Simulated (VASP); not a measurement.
# ZrSe2 (l.a) in VASP: single point with LDA

Aim: the single point of ZrSe2 (l.a) with LDA.

All numbers are computed with VASP 6.6.1; they aren't measurements. Logs are shortened: lines on timing, memory, paths and dates and some standing lists are left out, and cuts for length are marked.

### Step 1. The cell of the first run

The cell holds a slab with vacuum, 3 atoms: a = 3.756 Å, b = 3.756 Å, c = 26.360 Å, α = 90.00°, β = 90.00°, γ = 120.00°.

### Step 2. Single point, LDA

The input, INCAR:

```
SYSTEM = ZrSe2
ALGO = Normal
DIPOL = 0.5 0.5 0.346
EDIFF = 1E-6
ENCUT = 400
GGA_COMPAT = .FALSE.
IDIPOL = 3
ISIF = 2
ISMEAR = 0
LASPH = .TRUE.
LCHARG = .TRUE.
LDIPOL = .TRUE.
LELF = .TRUE.
LREAL = .FALSE.
LVACPOTAV = .TRUE.
LVHAR = .TRUE.
LWAVE = .FALSE.
NBANDS = 19
NELM = 120
NELMDL = -8
PREC = Accurate
SIGMA = 0.04
```

The input, KPOINTS:

```
k-points
0
G
  12 12 1
  0 0 0
```

The input, POSCAR:

```
ZrSe2
1.0
    3.7564977994      0.0000000000      0.0000000000
   -1.8782488997      3.2532225236      0.0000000000
    0.0000000000      0.0000000000     26.3600000000
Se Zr
2 1
Direct
    0.3333333333      0.6666666667      0.2876825210
    0.6666666667      0.3333333333      0.4051095504
    0.0000000000      0.0000000000      0.3463033864
```

Potentials or basis: VASP PAW LDA potentials, release 64 (Se, Zr_sv).

Launch:

```console
> cat potpaw_LDA.64/Se/POTCAR potpaw_LDA.64/Zr_sv/POTCAR > POTCAR
> mpirun -np 1 vasp_std > vasp.out
```

OUTCAR:

```text
SYSTEM = ZrSe2
   EDIFF = 1E-6
   ENCUT = 400
   ISIF = 2
   ISMEAR = 0
   LASPH = .TRUE.
   LREAL = .FALSE.
   NELM = 120
   NELMDL = -8
   PREC = Accurate

 ion  position               nearest neighbor table
   1  0.333  0.667  0.288-   3 2.66   3 2.66   3 2.66
   2  0.667  0.333  0.405-   3 2.67   3 2.67   3 2.67
   3  0.000  0.000  0.346-   1 2.66   1 2.66   1 2.66   2 2.67   2 2.67   2 2.67

  LATTYP: Found a hexagonal cell.
 ALAT       =     3.7564977994
 C/A-ratio  =     7.0171743490

  Lattice vectors:

 A1 = (   3.7564977994,   0.0000000000,   0.0000000000)
 A2 = (  -1.8782488997,   3.2532225236,   0.0000000000)
 A3 = (   0.0000000000,   0.0000000000,  26.3600000000)

Analysis of symmetry for initial positions (statically):
=====================================================================
 Subroutine PRICEL returns:
 Original cell was already a primitive cell.

 Routine SETGRP: Setting up the symmetry group for a
 hexagonal supercell.

 Subroutine GETGRP returns: Found  6 space group operations
 (whereof  6 operations were pure point group operations)
 out of a pool of 24 trial point group operations.

The static configuration has the point symmetry C_3v.

Analysis of symmetry for dynamics (positions and initial velocities):
=====================================================================
 Subroutine PRICEL returns:
 Original cell was already a primitive cell.

 Routine SETGRP: Setting up the symmetry group for a
 hexagonal supercell.

 Subroutine GETGRP returns: Found  6 space group operations
 (whereof  6 operations were pure point group operations)
 out of a pool of 24 trial point group operations.

The dynamic configuration has the point symmetry C_3v.

 Subroutine INISYM returns: Found  6 space group operations
 (whereof  6 operations are pure point group operations),
 and found     1 'primitive' translations

----------------------------------------------------------------------------------------

                                     Primitive cell

  volume of cell :     322.1383

  direct lattice vectors                    reciprocal lattice vectors
     3.756497799  0.000000000  0.000000000     0.266205400  0.153693759  0.000000000
    -1.878248900  3.253222524  0.000000000     0.000000000  0.307387519  0.000000000
     0.000000000  0.000000000 26.360000000     0.000000000  0.000000000  0.037936267

  length of vectors
     3.756497799  3.756497799 26.360000000     0.307387519  0.307387519  0.037936267

  position of ions in fractional coordinates (direct lattice)
     0.333333333  0.666666667  0.287682521
     0.666666667  0.333333333  0.405109550
     0.000000000  0.000000000  0.346303386

  ion indices of the primitive-cell ions
   primitive index   ion index
                 1           1
                 2           2
                 3           3

----------------------------------------------------------------------------------------

 KPOINTS: k-points

Automatic generation of k-mesh.
 Grid dimensions read from file:
 generate k-points for:   12   12    1

 Generating k-lattice:

  Cartesian coordinates                     Fractional coordinates (reciprocal lattice)
     0.022183783  0.012807813  0.000000000     0.083333333  0.000000000  0.000000000
     0.000000000  0.025615627  0.000000000     0.000000000  0.083333333  0.000000000
     0.000000000  0.000000000  0.037936267     0.000000000  0.000000000  1.000000000

  Length of vectors
     0.025615627  0.025615627  0.037936267

  Shift w.r.t. Gamma in fractional coordinates (k-lattice)
     0.000000000  0.000000000  0.000000000

 Subroutine IBZKPT returns following result:
 ===========================================

 Found     19 irreducible k-points:

 Following reciprocal coordinates:
            Coordinates               Weight
  0.000000  0.000000  0.000000      1.000000
  0.083333 -0.000000  0.000000      6.000000
  0.166667 -0.000000  0.000000      6.000000
  0.250000  0.000000  0.000000      6.000000
  0.333333 -0.000000  0.000000      6.000000
  0.416667  0.000000  0.000000      6.000000
[... 11 lines left out ...]
  0.333333  0.250000  0.000000     12.000000
  0.333333  0.333333  0.000000      2.000000
   k-points           NKPTS =     19   k-points in BZ     NKDIM =     19   number of bands    NBANDS=     19
   number of dos      NEDOS =    301   number of ions     NIONS =      3
   total plane-waves  NPLWV = 141120
   dimension x,y,z NGX =    28 NGY =   28 NGZ =  180
   dimension x,y,z NGXF=    56 NGYF=   56 NGZF=  360
   ions per type =               2   1
   NGX,Y,Z   is equivalent  to a cutoff of  12.39, 12.39, 11.35 a.u.
   NGXF,Y,Z  is equivalent  to a cutoff of  24.78, 24.78, 22.70 a.u.
 SYSTEM =  ZrSe2
   PREC   = accura    normal or accurate (medium, high low for compatibility)
   ISTART =      0    job   : 0-new  1-cont  2-samecut
   ICHARG =      2    charge: 1-file 2-atom 10-const
   ISPIN  =      1    spin polarized calculation?
   LNONCOLLINEAR =      F non collinear calculations
   LSORBIT =      F    spin-orbit coupling
   LASPH  =      T    aspherical Exc in radial PAW
   ENCUT  =  400.0 eV  29.40 Ry    5.42 a.u.   6.13  6.13 42.99*2*pi/ulx,y,z
   NELM   =    120;   NELMIN=  2; NELMDL= -8     # of ELM steps
   EDIFF  = 0.1E-05   stopping-criterion for ELM
   LREAL  =      F    real-space projection
   EDIFFG = 0.1E-04   stopping-criterion for IOM
   NSW    =      0    number of steps for IOM
   IBRION =     -1    ionic relax: 0-MD 1-quasi-New 2-CG
   NFREE  =      0    steps in history (QN), initial steepest desc. (CG)
   ISIF   =      2    stress and relaxation
   ISYM   =      2    0-nonsym 1-usesym 2-fastsym
   POTIM  = 0.5000    time-step for ionic-motion
   TEBEG  =    0.0;   TEEND  =   0.0 temperature during run
   PSTRESS=    0.0 pullay stress
   NELECT =      24.0000    total number of electrons
   NUPDOWN=      -1.0000    fix difference up-down
   EMIN   =  10.00;   EMAX   =-10.00  energy-range for DOS
   EFERMI =   0.00;   METHOD = LEGACY
   ISMEAR =     0;   SIGMA  =   0.04  broadening in eV -4-tet -1-fermi 0-gaus
   EFERMI_NEDOS =   21; number of points for ismear=-14 and -15
   IALGO  =     38    algorithm
   IMIX   =      4    mixing-type and parameters
     AMIX     =   0.40;   BMIX     =  1.00
     AMIX_MAG =   1.60;   BMIX_MAG =  1.00
  volume/ion in A,a.u.               =     107.38       724.63
  Fermi-wavevector in a.u.,A,eV,Ry     =   0.688860  1.301757  6.456352  0.474528
  Thomas-Fermi vector in A             =   1.769781
   LORBIT       =      0    0 simple, 1 ext, 2 COOP (PROOUT), +10 PAW based schemes
   GGA     = CA    functional components
   LHFCALC =     F    Hartree Fock is set to
   AEXX    =    0.0000 exact exchange contribution
   IVDW    =     0    specifies the selected vdW correction
   LEPSILON=     F    determine dielectric tensor
   LRPA    =     F    only Hartree local field effects (RPA)
 non-spin polarized calculation
 Gauss-broadening in eV      SIGMA  =   0.04
  energy-cutoff  :      400.00
  volume of cell :      322.14
 maximum number of plane-waves:      5894
 NGX is ok and might be reduce to    28
   NGX = 13   NGY = 13   NGZ = 85

 dipolmoment           0.000000      0.000000     -0.000001 electrons x Angstroem

 number of electron      23.9999999 magnetization

 dipolmoment           0.000000      0.000000      0.000812 electrons x Angstroem

 Free energy of the ion-electron system (eV)
  ---------------------------------------------------
  ext. energy  EPLUGINS =         0.00000000
  ---------------------------------------------------
  free energy    TOTEN  =       -21.46685676 eV

  energy without entropy =      -21.46685676  energy(sigma->0) =      -21.46685676

 E-fermi :  -3.2060     XC(G=0):  -2.6846

 val. band max:       -3.4057948959   @ k =   0.0000   0.0000   0.0000
 cond. band min:      -2.9811483834   @ k =   0.5000   0.0000   0.0000
 fundamental gap:      0.4246465124
 Fermi energy:        -3.2059820439

 k-point     1 :       0.0000    0.0000    0.0000
  band No.  band energies     occupation
      1     -52.4636      2.00000
      2     -30.6896      2.00000
      3     -30.5649      2.00000
      4     -30.5649      2.00000
      5     -16.5174      2.00000
      6     -15.5367      2.00000
[... 11 lines left out ...]
     18       1.3014      0.00000
     19       1.8890      0.00000

 k-point     2 :       0.0833   -0.0000    0.0000
  band No.  band energies     occupation
      1     -52.4626      2.00000
      2     -30.6861      2.00000
      3     -30.5796      2.00000
      4     -30.5680      2.00000
      5     -16.4517      2.00000
      6     -15.5371      2.00000
[... 11 lines left out ...]
     18       1.4259      0.00000
     19       2.1094      0.00000

 k-point     3 :       0.1667   -0.0000    0.0000
  band No.  band energies     occupation
      1     -52.4599      2.00000
      2     -30.6767      2.00000
      3     -30.6194      2.00000
      4     -30.5765      2.00000
      5     -16.2684      2.00000
      6     -15.5369      2.00000
[... 11 lines left out ...]
     18       2.0371      0.00000
     19       2.4791      0.00000

 k-point     4 :       0.2500    0.0000    0.0000
  band No.  band energies     occupation
      1     -52.4562      2.00000
      2     -30.6755      2.00000
      3     -30.6613      2.00000
      4     -30.5881      2.00000
      5     -16.0121      2.00000
      6     -15.5279      2.00000
[... 11 lines left out ...]
     18       2.6002      0.00000
     19       2.9626      0.00000

 k-point     5 :       0.3333   -0.0000    0.0000
  band No.  band energies     occupation
      1     -52.4525      2.00000
      2     -30.7271      2.00000
      3     -30.6498      2.00000
      4     -30.5996      2.00000
      5     -15.7806      2.00000
      6     -15.4724      2.00000
[... 11 lines left out ...]
     18       2.5601      0.00000
     19       3.4386      0.00000

 k-point     6 :       0.4167    0.0000    0.0000
  band No.  band energies     occupation
      1     -52.4498      2.00000
      2     -30.7654      2.00000
      3     -30.6402      2.00000
      4     -30.6080      2.00000
      5     -15.6892      2.00000
      6     -15.3351      2.00000
[... 11 lines left out ...]
     18       2.1558      0.00000
     19       2.7821      0.00000

 k-point     7 :       0.5000    0.0000    0.0000
  band No.  band energies     occupation
      1     -52.4488      2.00000
      2     -30.7793      2.00000
      3     -30.6367      2.00000
      4     -30.6111      2.00000
      5     -15.6748      2.00000
      6     -15.2609      2.00000
[... 11 lines left out ...]
     18       2.0662      0.00000
     19       2.6164      0.00000

 k-point     8 :       0.0833    0.0833    0.0000
  band No.  band energies     occupation
      1     -52.4607      2.00000
      2     -30.6797      2.00000
      3     -30.6061      2.00000
      4     -30.5746      2.00000
      5     -16.3269      2.00000
      6     -15.5374      2.00000
[... 146 lines left out ...]
 k-point    15 :       0.3333    0.1667    0.0000
  band No.  band energies     occupation
      1     -52.4488      2.00000
      2     -30.7510      2.00000
      3     -30.6421      2.00000
      4     -30.6349      2.00000
      5     -15.5772      2.00000
      6     -15.3697      2.00000
[... 11 lines left out ...]
     18       3.1582      0.00000
     19       3.5632      0.00000

 k-point    16 :       0.4167    0.1667    0.0000
  band No.  band energies     occupation
      1     -52.4480      2.00000
      2     -30.7602      2.00000
      3     -30.6456      2.00000
      4     -30.6341      2.00000
      5     -15.5701      2.00000
      6     -15.3003      2.00000
[... 11 lines left out ...]
     18       3.0717      0.00000
     19       3.3855      0.00000

 k-point    17 :       0.2500    0.2500    0.0000
  band No.  band energies     occupation
      1     -52.4488      2.00000
      2     -30.7374      2.00000
      3     -30.6551      2.00000
      4     -30.6360      2.00000
      5     -15.4885      2.00000
      6     -15.4621      2.00000
[... 11 lines left out ...]
     18       3.7314      0.00000
     19       3.8237      0.00000

 k-point    18 :       0.3333    0.2500    0.0000
  band No.  band energies     occupation
      1     -52.4475      2.00000
      2     -30.7389      2.00000
      3     -30.6760      2.00000
      4     -30.6325      2.00000
      5     -15.4745      2.00000
      6     -15.3583      2.00000
[... 11 lines left out ...]
     18       3.7911      0.00000
     19       3.9546      0.00000

 k-point    19 :       0.3333    0.3333    0.0000
  band No.  band energies     occupation
      1     -52.4470      2.00000
      2     -30.7119      2.00000
      3     -30.7115      2.00000
      4     -30.6310      2.00000
      5     -15.4027      2.00000
      6     -15.3883      2.00000
[... 11 lines left out ...]
     18       3.9808      0.00000
     19       4.5530      0.00000

------------------------ aborting loop because EDIFF is reached ----------------------------------------

  FORCE on cell =-STRESS in cart. coord.  units (eV):
  Direction    XX          YY          ZZ          XY          YZ          ZX
  --------------------------------------------------------------------------------------
  -------------------------------------------------------------------------------------
  Total       -0.7426779     -0.7426779      0.0167645      0.0000000      0.0000000      0.0000000
  in kB       -3.6937610     -3.6937610      0.0833794      0.0000000      0.0000000      0.0000000
  external PRESSURE =      -2.4347142 kB  Pullay stress =       0.0000000 kB

 VOLUME and BASIS-vectors are now :
 -----------------------------------------------------------------------------
  energy-cutoff  :      400.00
  volume of cell :      322.14
      direct lattice vectors                 reciprocal lattice vectors
     3.756497799  0.000000000  0.000000000     0.266205400  0.153693759  0.000000000
    -1.878248900  3.253222524  0.000000000     0.000000000  0.307387519  0.000000000
     0.000000000  0.000000000 26.360000000     0.000000000  0.000000000  0.037936267

 POSITION                                       TOTAL-FORCE (eV/Angst)
 -----------------------------------------------------------------------------------
     -0.00000      2.16882      7.58331         0.000000     -0.000000     -0.036343
      1.87825      1.08441     10.67869        -0.000000      0.000000      0.003277
      0.00000      0.00000      9.12856         0.000000      0.000000      0.033066
 -----------------------------------------------------------------------------------
    total drift:                                0.000000     -0.000000      0.000484

  FREE ENERGIE OF THE ION-ELECTRON SYSTEM (eV)
  ---------------------------------------------------
  free  energy   TOTEN  =       -21.4668567645 eV

  energy  without entropy=      -21.4668567645  energy(sigma->0) =      -21.46685676

 vacuum level on the upper side and lower side of the slab         2.386         2.374
```

Run time: 70 s. Hardware: 1 thread of Intel Xeon 6975P-C (Granite Rapids), shared host; peak memory 0.31 GiB.

What came out:

| Quantity | Value |
| --- | --- |
| Free energy | -21.4669 eV |
| Largest force | 0.036 eV/Å |
| Band gap on the k mesh | 0.42 eV, indirect (least direct gap 1.03 eV) |

Forces on the atoms (eV/Å):
```
Se   0.000  0.000 -0.036
Se   0.000  0.000  0.003
Zr   0.000  0.000  0.033
```
